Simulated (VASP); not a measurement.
Set up this calculation in VASP 6.6.1, as the native input.

- Task: single point
- Functional: PBE
- Potentials or basis: VASP PAW PBE potentials, release 64 (Ru_pv, C)
- Cutoff: 520 eV
- k mesh: 2 × 2 × 2
- Occupations: methfessel-paxton, width 0.1 eV
- Spin: no spin polarisation
- Dipole correction: no
- Further INCAR settings: LREAL = Auto; ALGO = Normal; EDIFF = 1e-06; NBANDS = 278

The structure of Ru36C (a cell with a defect) lies in POSCAR:

```
Ru36C
1.0
    8.1680144700      0.0000000900      0.0000000000
   -4.0840073100      7.0737079900      0.0000000000
    0.0000000000      0.0000000000      8.5740128100
Ru C
36 1
Direct
    0.1094474788      0.2221006285      0.1253154181
    0.2035396960      0.0748121045      0.3761133872
    0.1094464993      0.2221006285      0.6269090237
    0.2217236802      0.1113047049      0.8761128735
    0.1095707565      0.5573840475      0.1202350665
    0.2036585618      0.4634369960      0.3761137371
    0.1095697304      0.5573851784      0.6319921745
    0.2218480298      0.4452215139      0.8761132233
    0.1095738597      0.8869239441      0.1201780337
    0.2253479649      0.7800755965      0.3761101215
    0.1095726820      0.8869228132      0.6320490907
    0.2246028255      0.7796930531      0.8761132233
    0.4448223286      0.2221228191      0.1253261482
    0.5589896682      0.1080423380      0.3761144369
    0.4448219992      0.2221233845      0.6268999265
    0.5533732136      0.1136252657      0.8761129901
    0.4448677848      0.5575101440      0.1253469086
    0.5920334222      0.4634114034      0.3761138537
    0.4448667019      0.5575104267      0.6268781164
    0.5555937402      0.4452476628      0.8761128735
    0.4467730412      0.8907561591      0.1233954303
    0.5589080471      0.7856180885      0.3761143203
    0.4467706444      0.8907560177      0.6288309942
    0.5533313396      0.7744646737      0.8761125236
    0.7762193801      0.2202283346      0.1233169373
    0.8812938183      0.1080861582      0.3761146702
    0.7762195127      0.2202303138      0.6289096039
    0.8924303732      0.1136239891      0.8761125236
    0.7799979706      0.5573551998      0.1202207208
    0.8868504621      0.4415132664      0.3761093051
    0.7799992189      0.5573564721      0.6320065202
    0.8872595032      0.4422818873      0.8761129901
    0.7761722664      0.8907820254      0.1234171237
    0.8869247604      0.7800589066      0.3761100049
    0.7761725958      0.8907814599      0.6288097673
    0.8873087186      0.7796845626      0.8761128735
    0.3331372143      0.3338124748      0.3761116377
```

The input as run:

INCAR

```
SYSTEM = Ru36C
PREC = Accurate
ENCUT = 520
EDIFF = 1E-6
ISMEAR = 1
SIGMA = 0.1
LREAL = Auto
LASPH = .TRUE.
NELM = 80
ALGO = Normal
ISIF = 2
LWAVE = .FALSE.
LCHARG = .TRUE.
GGA = PE
LELF = .TRUE.
LVHAR = .TRUE.
NBANDS = 278
LUSENCCL = .FALSE.
```

KPOINTS

```
regular mesh
0
G
  2 2 2
  0 0 0
```

Potentials or basis: VASP PAW PBE potentials, release 64 (Ru_pv, C).

Launch:

```bash
$ cat potpaw_PBE.64/Ru_pv/POTCAR potpaw_PBE.64/C/POTCAR > POTCAR
$ mpirun -np 1 vasp_std > vasp.out
```

It gave:

```json
{
  "Pressure": "7.2 GPa",
  "Largest force": "0.052 eV/Å",
  "Band gap on the k mesh": "zero (bands 254 and 255 overlap by 0.28 eV)"
}
```

Caveat: the k points lie up to 0.44 Å⁻¹ apart.

Wall time 12 min on 1 × NVIDIA H100 80GB with 1 thread of AMD EPYC 7R13 Processor (Zen 3), with other jobs on the host, peak memory 1.9 GiB.
